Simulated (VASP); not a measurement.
A run of VASP 6.6.1 is set up as follows.

Contents of INCAR:

```
SYSTEM = Si
ALGO = Normal
EDIFF = 1E-6
ENCUT = 500
GGA = PE
GGA_COMPAT = .False.
ISIF = 2
ISMEAR = 0
LASPH = .True.
LCHARG = .False.
LREAL = .False.
LWAVE = .False.
NBANDS = 11
NELM = 120
PREC = Accurate
SIGMA = 0.028000000000000004
```

Contents of KPOINTS:

```
k-points
0
Gamma
  8 8 10
  0 0 0
```

Contents of POSCAR:

```
Si
1.0
    4.1209500000      0.0000000000      0.0000000000
   -2.0604700000      3.5688500000      0.0000000000
    0.0000000000      0.0000000000      2.6547900000
Si
2
Direct
    0.3333300000      0.6666700000      0.5000000000
    0.6666700000      0.3333300000      0.5000000000
```

Potentials or basis: VASP PAW PBE potentials, release 64 (Si).

Launch:

```bash
$ cat potpaw_PBE.64/Si/POTCAR > POTCAR
$ mpirun -np 1 vasp_std > vasp.out
```

Question: Estimate the band gap on the k mesh.

Answer: Zero (bands 4 and 5 overlap by 4.19 eV).

Question: Estimate the pressure.

Answer: 0.0 GPa.

Stress tensor (GPa, compression positive):
```
 0.22  0.00  0.00
 0.00  0.22  0.00
 0.00  0.00 -0.52
```

The PBE single point behind this (2 atoms in its input) needed 62 s on one MPI rank of AMD EPYC 7571. The host was shared with other jobs.
